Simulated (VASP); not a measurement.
AlNi: single point with PBE

AlNi:

```
CELL_PARAMETERS angstrom
2.89277 0.00000 0.00000
0.00000 2.89277 0.00000
0.00000 0.00000 2.89277
ATOMIC_POSITIONS crystal
Ni 0.00000 0.00000 0.00000
Al 0.50000 0.50000 0.50000
```

* Program: VASP 6.6.1
* Task: single point
* Functional: PBE
* Potentials or basis: VASP PAW PBE potentials, release 64 (Ni, Al)
* Cutoff: 600 eV
* k mesh: 14 × 14 × 14
* Occupations: gaussian, width 0.1 eV
* Spin: no spin polarisation

```json
{
  "Pressure": "0.0 GPa",
  "Band gap on the k mesh": "zero (an odd number of electrons rules out a gap without spin polarisation)"
}
```

Levels at points of the mesh, in eV from the Fermi level:
| k point | band 3 | band 4 | band 5 | band 6 | band 7 | band 8 | band 9 | band 10 | band 11 | band 12 |
| --- | --- | --- | --- | --- | --- | --- | --- | --- | --- | --- |
| (0.00, 0.00, 0.00) | -3.14 | -1.49 | -1.49 | -1.49 | 5.48 | 5.48 | 5.48 | 8.12 | 8.12 | 13.55 |
| (0.50, 0.00, 0.00) | -2.67 | -2.18 | -2.18 | -1.40 | -0.61 | 8.29 | 9.99 | 9.99 | 10.79 | 10.79 |
| (0.50, 0.50, 0.00) | -2.82 | -2.82 | -2.01 | -2.01 | -0.97 | 1.49 | 2.44 | 12.17 | 15.07 | 15.07 |
| (0.50, 0.50, 0.50) | -4.00 | -0.94 | -0.94 | 2.05 | 2.05 | 2.05 | 3.61 | 4.42 | 4.42 | 4.42 |

Wall time 23 s on 1 thread of Intel Xeon 8481C, with other jobs on the host, peak memory 0.18 GiB.

Spin polarisation is off, so any magnetic state and its effect on volume and gap are missing.
